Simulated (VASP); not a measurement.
Input of a VASP 6.6.1 run:

INCAR

```
PREC = Accurate
ENCUT = 520
EDIFF = 1E-6
ISMEAR = 0
SIGMA = 0.15
LREAL = False
LASPH = True
NELM = 100
ALGO = Fast
ISIF = 2
LWAVE = False
LCHARG = True
GGA = PS
LELF = True
LVHAR = True
NBANDS = 22
```

The input KPOINTS:

```
regular mesh
0
Gamma
  12 12 12
```

Contents of POSCAR:

```
Bi
1.0
    2.2048096880      1.2729474669      3.8353800000
   -2.2048096880      1.2729474669      3.8353800000
    0.0000000000     -2.5458949338      3.8353800000
Bi
2
Direct
    0.2338900000      0.2338900000      0.2338900000
    0.7661100000      0.7661100000      0.7661100000
```

Potentials or basis: VASP PAW PBE potentials, release 64 (Bi_d).

The run is started by

```sh
$ cat potpaw_PBE.64/Bi_d/POTCAR > POTCAR
$ mpirun -np 1 vasp_std > vasp.out
```

Question: Estimate the largest force.

Answer: 0.596 eV/Å.

Question: Estimate the pressure.

Answer: 4.6 GPa.

Question: What does it give for the band gap on the k mesh?

Answer: Zero (bands 15 and 16 overlap by 0.21 eV).

Stress tensor (GPa, compression positive):
```
4.81 0.00 0.00
0.00 4.81 0.00
0.00 0.00 4.07
```

Caveat: the cell differs from its parent crystal (strain -0.030 along x and y, -0.030 along z); the cell stands under pressure; the PAW data sets were made with another functional, which shifts forces and pressure a little; spin-orbit coupling is left out, which moves the levels of the heavy elements.

Run time: the PBEsol single point behind this (2 atoms in its input) needed 3.7 min of wall time on one MPI rank of Intel Xeon Platinum 8259CL (Skylake/Cascade Lake). The host was shared with other jobs, which can slow a run.
